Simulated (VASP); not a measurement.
MgS:

```
Mg S
1.0
    -0.03784    2.64805    2.62349
     5.28764    2.62137   -2.67248
    -5.25424    2.66364   -2.56340
Mg S
4 4
Direct
  0.00458 0.25918 0.72515
  0.50499 0.76127 0.76040
  0.51915 0.23626 0.27011
  0.00714 0.72064 0.21710
  0.97006 0.03428 0.98995
  0.49671 0.49961 0.00710
  0.53665 0.99740 0.52928
  0.96072 0.49135 0.50091
```

```yaml
Program: VASP 6.6.1
Task: relaxation of cell and atoms
Functional: PBE
Potentials_or_basis: VASP PAW PBE potentials, release 64 (Mg, S)
Cutoff: 600 eV
k_mesh: 4 × 2 × 2
Occupations: gaussian, width 0.1 eV
Spin: no spin polarisation
```

At the start: pressure 0.3 GPa; volume 18.27 Å³/atom.

Task: How do energy, volume and symmetry change on relaxing?

Result: Over 14 steps the energy falls by 83.6 meV/atom and the volume is 17.87 Å³/atom (-2.2 %); space group P1 (No. 1, to 0.1 Å) before, Fm-3m (No. 225, to 0.1 Å).

The path:
| step | energy change (eV) | largest force (eV/Å) | pressure (GPa) | volume (Å³) |
| --- | --- | --- | --- | --- |
| 1 | 0.0000 | 1.4781 | 0.33 | 146.15 |
| 2 | -0.3024 | 0.9927 | -0.95 | 146.93 |
| 3 | -0.5062 | 0.5447 | -2.27 | 148.33 |
| 4 | -0.5888 | 0.5248 | 1.14 | 141.12 |
| 5 | -0.5893 | 0.5256 | 0.89 | 141.58 |
| 6 | -0.6368 | 0.2839 | 0.48 | 142.02 |
| 7 | -0.6471 | 0.1944 | 0.26 | 142.34 |
| 8 | -0.6592 | 0.1276 | -0.30 | 143.34 |
| 9 | -0.6613 | 0.0862 | -0.63 | 143.97 |
| 10 | -0.6654 | 0.0760 | 0.32 | 142.14 |
| 11 | -0.6660 | 0.0681 | 0.07 | 142.60 |
| 12 | -0.6677 | 0.0438 | 0.08 | 142.58 |
| 13 | -0.6682 | 0.0329 | 0.09 | 142.56 |
| 14 | -0.6687 | 0.0239 | -0.11 | 142.94 |

Final structure:
```cif
data_structure
_symmetry_space_group_name_H-M 'P 1'
_symmetry_Int_Tables_number 1
_cell_length_a 3.7022
_cell_length_b 6.3969
_cell_length_c 6.3939
_cell_angle_alpha 109.277
_cell_angle_beta 89.995
_cell_angle_gamma 90.031
_cell_volume 142.94
loop_
_atom_site_label
_atom_site_type_symbol
_atom_site_fract_x
_atom_site_fract_y
_atom_site_fract_z
_atom_site_occupancy
Mg1 Mg 0.00102 0.24825 0.74856 1
Mg2 Mg 0.49894 0.75124 0.75122 1
Mg3 Mg 0.49897 0.25185 0.25123 1
Mg4 Mg 0.00152 0.74869 0.24866 1
S1 S 0.99886 0.00058 0.00112 1
S2 S 0.50107 0.49926 0.99915 1
S3 S 0.50076 0.99923 0.49907 1
S4 S 0.99886 0.50090 0.50098 1
```

Caveat: the k points lie up to 0.52 Å⁻¹ apart in the final cell.

Cost: the PBE cell relaxation behind this (8 atoms in its input) took 8.2 min of wall time on one MPI rank of Intel Xeon 8481C. Command: `mpirun -np 1 vasp_std > vasp.out`. The host was shared with other jobs, which can slow a run.
